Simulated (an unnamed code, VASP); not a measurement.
One calculation of Ta3N, two programs

```
Ta N
1.0
     3.02177    0.00000    0.00000
    -1.51089    2.61693    0.00000
     0.00000    0.00000    7.55759
Ta N
3 1
Direct
  0.00000 0.00000 0.50000
  0.33333 0.66667 0.16169
  0.66667 0.33333 0.82640
  0.00000 0.00000 0.00000
```

Alike in both runs: task single point; functional PBE; k mesh 18 × 18 × 6; occupations gaussian, width 0.15 eV; no spin polarisation.

|  | VASP | unnamed code |
| --- | --- | --- |
| version | VASP 6.6.1 | unnamed code |
| potentials or method | VASP PAW PBE potentials, release 64 (Ta_pv, N) | scalar-relativistic, plane waves, PAW |
| plane-wave cutoff (eV) | 520 | 420 |
| valence electrons in the cell | 38 | 44 |

|  | VASP | unnamed code | unnamed code less VASP |
| --- | --- | --- | --- |
| gap on the k mesh at the Fermi level (eV) | none | none | - |
| pressure (GPa) | 2.5 | 2.1 | -0.34 |
| traceless stress, the component that is largest in VASP (GPa) | -1.85 | -1.86 | -0.011 |
| rms of the force components (eV/Å) | 0.491 | 0.476 | -0.0153 |

Atom by atom the forces differ by 0.022 eV/Å (rms over components). A gap of «none» marks a metal or a gap that the smearing closes. VASP's potentials hold 38 valence electrons a cell and the unnamed code's 44, so a difference there can come from the potentials and not from the codes.

Spin-orbit coupling is off throughout.

Cost of the runs:

|  | VASP | unnamed code |
| --- | --- | --- |
| wall time | not given | 6 s |
| run on | 1 core | 1 thread |
| processor | Intel Xeon 6975P-C (Granite Rapids) | AMD EPYC 9R45 (Zen 5) |
| launch command | `mpirun -np 1 vasp_std > vasp.out` | `dft run input.yaml --threads 1 --pin off --max-ram 2560MiB --backend cpu --events-out ev --progress --plain --runs-dir out` |

Each run was timed once on a host shared with other jobs, which can slow it. A run may also have computed things that aren't shown. The unnamed code was a development build.
